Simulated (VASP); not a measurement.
Here is a VASP 6.6.1 calculation.

The input POSCAR:

```
BiTe
1.0
    4.5725400085      0.0000000000      0.0000000000
    0.0000000000      4.5725400085      0.0000000000
    0.0000000000      0.0000000000     24.6998221417
Bi Te
4 4
Direct
    0.5000000000      0.5000000000      0.3041667810
    0.0000000000      0.0000000000      0.4342338406
    0.5000000000      0.5000000000      0.5657661625
    0.0000000000      0.0000000000      0.6958332286
    0.0000000000      0.0000000000      0.3095961351
    0.5000000000      0.5000000000      0.4276248443
    0.0000000000      0.0000000000      0.5723751515
    0.5000000000      0.5000000000      0.6904038565
```

The input INCAR.step1:

```
PREC     = Accurate       # precision mode
ENCUT    = 520            # plane-wave cutoff, eV
ISMEAR   = 0              # smearing method
SIGMA    = 0.1            # smearing width, eV
LREAL    = False          # projectors in reciprocal space
LASPH    = True           # aspherical terms in the spheres
NELM     = 80             # most SCF steps
LDIPOL   = True         
IDIPOL   = 3            
DIPOL    = 0.5 0.5 0.500
NBANDS   = 52             # bands
GGA      = PE             # functional
ALGO     = Normal         # electronic algorithm
EDIFF    = 1E-4           # SCF threshold, eV
LWAVE    = True           # write WAVECAR
LCHARG   = False          # write CHGCAR
```

INCAR.step2

```
PREC     = Accurate       # precision mode
ENCUT    = 520            # plane-wave cutoff, eV
EDIFF    = 1E-7           # SCF threshold, eV
ISMEAR   = 0              # smearing method
SIGMA    = 0.1            # smearing width, eV
LREAL    = False          # projectors in reciprocal space
LASPH    = True           # aspherical terms in the spheres
NELM     = 80             # most SCF steps
ALGO     = Normal         # electronic algorithm
ISIF     = 2              # what is computed and relaxed
LWAVE    = False          # write WAVECAR
LCHARG   = False          # write CHGCAR
LDIPOL   = True         
IDIPOL   = 3            
DIPOL    = 0.5 0.5 0.500
METAGGA  = R2SCAN         # meta-GGA
LMIXTAU  = True         
NBANDS   = 52             # bands
ISTART   = 1
```

The input KPOINTS:

```
Automatic mesh
0
Gamma
  8 8 1
```

Potentials or basis: VASP PAW PBE potentials, release 64 (Bi_d, Te).

Run with:

```sh
$ cat potpaw_PBE.64/Bi_d/POTCAR potpaw_PBE.64/Te/POTCAR > POTCAR
$ cp INCAR.step1 INCAR
$ mpirun -np 1 vasp_std > vasp.out
$ cp INCAR.step2 INCAR
$ mpirun -np 1 vasp_std > vasp.out
```

Problem. Estimate the band gap on the k mesh.

Solution. Zero (bands 42 and 43 overlap by 1.22 eV).

Problem. What does it give for the largest force?

Solution. 0.008 eV/Å.

Forces in eV/Å, atoms in the order of the input:
```
Bi   0.000  0.000  0.005
Bi   0.000  0.000  0.002
Bi   0.000  0.000 -0.002
Bi   0.000  0.000 -0.005
Te   0.000  0.000  0.008
Te   0.000  0.000 -0.001
Te   0.000  0.000  0.001
Te   0.000  0.000 -0.008
```

Caveat: the PAW data sets were made with another functional, which shifts forces and pressure a little; spin-orbit coupling is left out, which moves the levels of the heavy elements.

Time and hardware: the r2SCAN single point behind this (8 atoms in its input) took 24 min (wall time) on one MPI rank of Intel Xeon 6975P-C (Granite Rapids). The host was shared, so the time is rough.
